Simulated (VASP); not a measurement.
# SmO3 (Pmmm) in VASP: further runs

SmO3 is run at these levels: PBE; tasks: single point.

Everything below comes from runs of VASP 6.6.1. Logs are shortened: lines on timing, memory, paths and dates and some standing lists are left out, and cuts for length are marked.

## Step 1: The cell of the first run

It takes space group Pmmm (No. 47, orthorhombic). The conventional cell has a = 4.406 Å, b = 4.624 Å, c = 7.228 Å, α = 90.00°, β = 90.00°, γ = 90.00°. Within 2.9 Å of Sm (site symmetry mmm) lie 6 O at 2.20 to 2.42 Å. O (site symmetry 2mm) has 1 O at 1.43 Å within 1.9 Å. O (site symmetry mmm) has 2 Sm at 2.20 Å and 4 O at 2.75 Å within 2.9 Å.

## Step 2: Single point, PBE

Contents of INCAR:

```
SYSTEM = SmO3
PREC     = Accurate       ! precision mode
ENCUT    = 600            ! plane-wave cutoff, eV
EDIFF    = 1E-6           ! SCF threshold, eV
ISMEAR   = 0              ! smearing method
SIGMA    = 0.1            ! smearing width, eV
LREAL    = .False.        ! projectors in reciprocal space
LASPH    = .True.         ! aspherical terms in the spheres
NELM     = 200            ! most SCF steps
ALGO     = Normal         ! electronic algorithm
ISIF     = 2              ! what is computed and relaxed
LWAVE    = .False.        ! write WAVECAR
LCHARG   = .False.        ! write CHGCAR
GGA      = PE             ! functional
NBANDS   = 22             ! bands
GGA_COMPAT= .False.      
LMAXMIX  = 6              ! l up to which the mixer works
```

Contents of KPOINTS:

```
regular mesh
0
Gamma
  10 10 6
  0 0 0
```

Contents of POSCAR:

```
SmO3
1.0
    4.4059692000      0.0000000000      0.0000000000
    0.0000000000      4.6241452850      0.0000000000
    0.0000000000      0.0000000000      7.2276941038
Sm O
1 3
Direct
    0.0000000000      0.0000000000      0.0000000000
    0.8375339347      0.5000000000      0.0000000000
    0.5000000000      0.0000000000      0.0000000000
    0.1624660653      0.5000000000      0.0000000000
```

Potentials or basis: VASP PAW PBE potentials, release 64 (Sm_3, O), 4f in core.

Started as:

```sh
cat potpaw_PBE.64/Sm_3/POTCAR potpaw_PBE.64/O/POTCAR > POTCAR
mpirun -np 1 vasp_std > vasp.out
```

OUTCAR:

```text
SYSTEM = SmO3
   PREC = Accurate
   ENCUT = 600
   EDIFF = 1E-6
   ISMEAR = 0
   LREAL = .False.
   LASPH = .True.
   NELM = 200
   ISIF = 2
   GGA = PE

 ion  position               nearest neighbor table
   1  0.000  0.000  0.000-   3 2.20   3 2.20   4 2.42   2 2.42   4 2.42   2 2.42
   2  0.838  0.500  0.000-   4 1.43   1 2.42   1 2.42
   3  0.500  0.000  0.000-   1 2.20   1 2.20
   4  0.162  0.500  0.000-   2 1.43   1 2.42   1 2.42

  LATTYP: Found a simple orthorhombic cell.
 ALAT       =     4.4059692000
 B/A-ratio  =     1.0495182955
 C/A-ratio  =     1.6404322808

  Lattice vectors:

 A1 = (   4.4059692000,   0.0000000000,   0.0000000000)
 A2 = (   0.0000000000,   4.6241452850,   0.0000000000)
 A3 = (   0.0000000000,   0.0000000000,   7.2276941038)

Analysis of symmetry for initial positions (statically):
=====================================================================
 Subroutine PRICEL returns:
 Original cell was already a primitive cell.

 Routine SETGRP: Setting up the symmetry group for a
 simple orthorhombic supercell.

 Subroutine GETGRP returns: Found  8 space group operations
 (whereof  8 operations were pure point group operations)
 out of a pool of  8 trial point group operations.

The static configuration has the point symmetry D_2h.

Analysis of symmetry for dynamics (positions and initial velocities):
=====================================================================
 Subroutine PRICEL returns:
 Original cell was already a primitive cell.

 Routine SETGRP: Setting up the symmetry group for a
 simple orthorhombic supercell.

 Subroutine GETGRP returns: Found  8 space group operations
 (whereof  8 operations were pure point group operations)
 out of a pool of  8 trial point group operations.

The dynamic configuration has the point symmetry D_2h.

 Subroutine INISYM returns: Found  8 space group operations
 (whereof  8 operations are pure point group operations),
 and found     1 'primitive' translations

----------------------------------------------------------------------------------------

                                     Primitive cell

  volume of cell :     147.2559

  direct lattice vectors                    reciprocal lattice vectors
     4.405969200  0.000000000  0.000000000     0.226964819  0.000000000  0.000000000
     0.000000000  4.624145285  0.000000000     0.000000000  0.216256181  0.000000000
     0.000000000  0.000000000  7.227694104     0.000000000  0.000000000  0.138356713

  length of vectors
     4.405969200  4.624145285  7.227694104     0.226964819  0.216256181  0.138356713

  position of ions in fractional coordinates (direct lattice)
     0.000000000  0.000000000  0.000000000
     0.837533935  0.500000000  0.000000000
     0.500000000  0.000000000  0.000000000
     0.162466065  0.500000000  0.000000000

  ion indices of the primitive-cell ions
   primitive index   ion index
                 1           1
                 2           2
                 3           3
                 4           4

----------------------------------------------------------------------------------------

 KPOINTS: regular mesh

Automatic generation of k-mesh.
 Grid dimensions read from file:
 generate k-points for:   10   10    6

 Generating k-lattice:

  Cartesian coordinates                     Fractional coordinates (reciprocal lattice)
     0.022696482  0.000000000  0.000000000     0.100000000  0.000000000  0.000000000
     0.000000000  0.021625618  0.000000000     0.000000000  0.100000000  0.000000000
     0.000000000  0.000000000  0.023059452     0.000000000  0.000000000  0.166666667

  Length of vectors
     0.022696482  0.021625618  0.023059452

  Shift w.r.t. Gamma in fractional coordinates (k-lattice)
     0.000000000  0.000000000  0.000000000

 Subroutine IBZKPT returns following result:
 ===========================================

 Found    144 irreducible k-points:

 Following reciprocal coordinates:
            Coordinates               Weight
  0.000000  0.000000  0.000000      1.000000
  0.100000  0.000000  0.000000      2.000000
  0.200000  0.000000  0.000000      2.000000
  0.300000  0.000000  0.000000      2.000000
  0.400000  0.000000  0.000000      2.000000
  0.500000  0.000000  0.000000      1.000000
[... 16 lines left out ...]
  0.400000  0.300000  0.000000      4.000000
  0.500000  0.300000  0.000000      2.000000
 [... further k-points ...]
   k-points           NKPTS =    144   k-points in BZ     NKDIM =    144   number of bands    NBANDS=     22
   number of dos      NEDOS =    301   number of ions     NIONS =      4
   total plane-waves  NPLWV =  86400
   dimension x,y,z NGX =    36 NGY =   40 NGZ =   60
   dimension x,y,z NGXF=    72 NGYF=   80 NGZF=  120
   ions per type =               1   3
   NGX,Y,Z   is equivalent  to a cutoff of  13.58, 14.38, 13.80 a.u.
   NGXF,Y,Z  is equivalent  to a cutoff of  27.17, 28.76, 27.60 a.u.
 SYSTEM =  SmO3
   PREC   = accura    normal or accurate (medium, high low for compatibility)
   ISTART =      0    job   : 0-new  1-cont  2-samecut
   ICHARG =      2    charge: 1-file 2-atom 10-const
   ISPIN  =      1    spin polarized calculation?
   LNONCOLLINEAR =      F non collinear calculations
   LSORBIT =      F    spin-orbit coupling
   LASPH  =      T    aspherical Exc in radial PAW
   ENCUT  =  600.0 eV  44.10 Ry    6.64 a.u.   8.80  9.24 14.44*2*pi/ulx,y,z
   NELM   =    200;   NELMIN=  2; NELMDL= -5     # of ELM steps
   EDIFF  = 0.1E-05   stopping-criterion for ELM
   LREAL  =      F    real-space projection
   EDIFFG = 0.1E-04   stopping-criterion for IOM
   NSW    =      0    number of steps for IOM
   IBRION =     -1    ionic relax: 0-MD 1-quasi-New 2-CG
   NFREE  =      0    steps in history (QN), initial steepest desc. (CG)
   ISIF   =      2    stress and relaxation
   ISYM   =      2    0-nonsym 1-usesym 2-fastsym
   POTIM  = 0.5000    time-step for ionic-motion
   TEBEG  =    0.0;   TEEND  =   0.0 temperature during run
   PSTRESS=    0.0 pullay stress
   NELECT =      29.0000    total number of electrons
   NUPDOWN=      -1.0000    fix difference up-down
   EMIN   =  10.00;   EMAX   =-10.00  energy-range for DOS
   EFERMI =   0.00;   METHOD = LEGACY
   ISMEAR =     0;   SIGMA  =   0.10  broadening in eV -4-tet -1-fermi 0-gaus
   EFERMI_NEDOS =   21; number of points for ismear=-14 and -15
   IALGO  =     38    algorithm
   IMIX   =      4    mixing-type and parameters
     AMIX     =   0.40;   BMIX     =  1.00
     AMIX_MAG =   1.60;   BMIX_MAG =  1.00
  volume/ion in A,a.u.               =      36.81       248.43
  Fermi-wavevector in a.u.,A,eV,Ry     =   0.952467  1.799902 12.343115  0.907193
  Thomas-Fermi vector in A             =   2.081032
   LORBIT       =      0    0 simple, 1 ext, 2 COOP (PROOUT), +10 PAW based schemes
   GGA     = PE    functional components
   LHFCALC =     F    Hartree Fock is set to
   AEXX    =    0.0000 exact exchange contribution
   IVDW    =     0    specifies the selected vdW correction
   LEPSILON=     F    determine dielectric tensor
   LRPA    =     F    only Hartree local field effects (RPA)
 non-spin polarized calculation
 Gauss-broadening in eV      SIGMA  =   0.10
  energy-cutoff  :      600.00
  volume of cell :      147.26
 maximum number of plane-waves:      4952
 NGX is ok and might be reduce to    36
   NGX = 17   NGY = 19   NGZ = 29

 number of electron      29.0000000 magnetization

 Free energy of the ion-electron system (eV)
  ---------------------------------------------------
  ext. energy  EPLUGINS =         0.00000000
  ---------------------------------------------------
  free energy    TOTEN  =       -24.71515456 eV

  energy without entropy =      -24.67239176  energy(sigma->0) =      -24.69377316

 E-fermi :  -1.7857     XC(G=0):  -5.1565

 val. band max:       -1.7875832617   @ k =   0.3000   0.0000   0.0000
 cond. band min:      -1.7428565279   @ k =   0.0000   0.4000   0.3333
 fundamental gap:      0.0447267338
 Fermi energy:        -1.7857139602

 k-point     1 :       0.0000    0.0000    0.0000
  band No.  band energies     occupation
      1     -41.9101      2.00000
      2     -23.8317      2.00000
      3     -21.7322      2.00000
      4     -21.4896      2.00000
      5     -21.1845      2.00000
      6     -17.7254      2.00000
[... 14 lines left out ...]
     21       4.3854      0.00000
     22       5.0799      0.00000

 k-point     2 :       0.1000    0.0000    0.0000
  band No.  band energies     occupation
      1     -41.9095      2.00000
      2     -23.8289      2.00000
      3     -21.7311      2.00000
      4     -21.4883      2.00000
      5     -21.2954      2.00000
      6     -17.5300      2.00000
[... 14 lines left out ...]
     21       4.2295      0.00000
     22       5.1270      0.00000

 k-point     3 :       0.2000    0.0000    0.0000
  band No.  band energies     occupation
      1     -41.9079      2.00000
      2     -23.8213      2.00000
      3     -21.7282      2.00000
      4     -21.5461      2.00000
      5     -21.4851      2.00000
      6     -17.0467      2.00000
[... 14 lines left out ...]
     21       3.8874      0.00000
     22       5.1138      0.00000
[... 476 lines left out ...]
 k-point    23 :       0.4000    0.3000    0.0000
  band No.  band energies     occupation
      1     -41.9002      2.00000
      2     -24.3744      2.00000
      3     -21.9513      2.00000
      4     -21.7162      2.00000
      5     -20.5455      2.00000
      6     -16.1445      2.00000
[... 14 lines left out ...]
     21       4.6355      0.00000
     22       4.7284      0.00000

 k-point    24 :       0.5000    0.3000    0.0000
  band No.  band energies     occupation
      1     -41.8996      2.00000
      2     -24.3716      2.00000
      3     -22.0151      2.00000
      4     -21.7151      2.00000
      5     -20.5443      2.00000
      6     -16.1599      2.00000
[... 14 lines left out ...]
     21       4.5644      0.00000
     22       4.8834      0.00000

 [... further k-points ...]

------------------------ aborting loop because EDIFF is reached ----------------------------------------

  FORCE on cell =-STRESS in cart. coord.  units (eV):
  Direction    XX          YY          ZZ          XY          YZ          ZX
  --------------------------------------------------------------------------------------
  -------------------------------------------------------------------------------------
  Total        0.8683709      0.2341979     -0.0819803     -0.0000000      0.0000000      0.0000000
  in kB        9.4480710      2.5481264     -0.8919643     -0.0000000      0.0000000      0.0000000
  external PRESSURE =       3.7014110 kB  Pullay stress =       0.0000000 kB

 VOLUME and BASIS-vectors are now :
 -----------------------------------------------------------------------------
  energy-cutoff  :      600.00
  volume of cell :      147.26
      direct lattice vectors                 reciprocal lattice vectors
     4.405969200  0.000000000  0.000000000     0.226964819  0.000000000  0.000000000
     0.000000000  4.624145285  0.000000000     0.000000000  0.216256181  0.000000000
     0.000000000  0.000000000  7.227694104     0.000000000  0.000000000  0.138356713

 POSITION                                       TOTAL-FORCE (eV/Angst)
 -----------------------------------------------------------------------------------
      0.00000      0.00000      0.00000         0.000000      0.000000      0.000000
      3.69015      2.31207      0.00000        -0.312271      0.000000      0.000000
      2.20298      0.00000      0.00000         0.000000      0.000000      0.000000
      0.71582      2.31207      0.00000         0.312271     -0.000000      0.000000
 -----------------------------------------------------------------------------------
    total drift:                               -0.000000      0.000000     -0.000000

  FREE ENERGIE OF THE ION-ELECTRON SYSTEM (eV)
  ---------------------------------------------------
  free  energy   TOTEN  =       -24.7151545578 eV

  energy  without entropy=      -24.6723917631  energy(sigma->0) =      -24.69377316
```

It took 4.5 min on 1 thread of Intel Xeon 6975P-C (Granite Rapids), shared host; peak memory 0.63 GiB.

What came out:

- Free energy: -24.7152 eV
- Pressure: 0.4 GPa
- Largest force: 0.312 eV/Å
- Band gap on the k mesh: zero (an odd number of electrons rules out a gap without spin polarisation)

Forces on the atoms (eV/Å):
```
Sm   0.000  0.000  0.000
O   -0.312  0.000  0.000
O    0.000  0.000  0.000
O    0.312  0.000  0.000
```

Stress tensor (GPa, compression positive):
```
 0.94  0.00  0.00
 0.00  0.25  0.00
 0.00  0.00 -0.09
```

Levels at points of the mesh, in eV from the Fermi level:
| k point | band 13 | band 14 | band 15 | band 16 | band 17 | band 18 |
| --- | --- | --- | --- | --- | --- | --- |
| (0.00, 0.00, 0.00) | -0.61 | -0.13 | -0.06 | 1.56 | 3.44 | 4.29 |
| (0.50, 0.00, 0.00) | -2.02 | -0.01 | 0.51 | 2.36 | 3.58 | 4.23 |
| (0.00, 0.50, 0.00) | -0.49 | -0.01 | 0.07 | 2.23 | 4.00 | 4.43 |
| (0.50, 0.50, 0.00) | -1.31 | -0.70 | -0.27 | 2.83 | 4.60 | 4.83 |
| (0.00, 0.00, 0.50) | -0.61 | -0.13 | -0.06 | 2.21 | 3.14 | 3.42 |
| (0.50, 0.00, 0.50) | -2.03 | -0.01 | 0.51 | 2.75 | 3.57 | 4.49 |
| (0.00, 0.50, 0.50) | -0.49 | -0.01 | 0.07 | 2.64 | 3.99 | 4.10 |
| (0.50, 0.50, 0.50) | -1.31 | -0.70 | -0.28 | 3.08 | 4.49 | 4.84 |

Caveat: spin-orbit coupling is left out, which moves the levels of the heavy elements; the 4f electrons are frozen in the core, so they carry no moment and show no levels; an odd number of electrons without spin polarisation forces a metal; a magnetic or distorted state may lie lower; the run has no spin polarisation.

(Part 1 of 2 ends here.)

The gap in the log of VASP goes by the Fermi energy; the results here count the filled bands.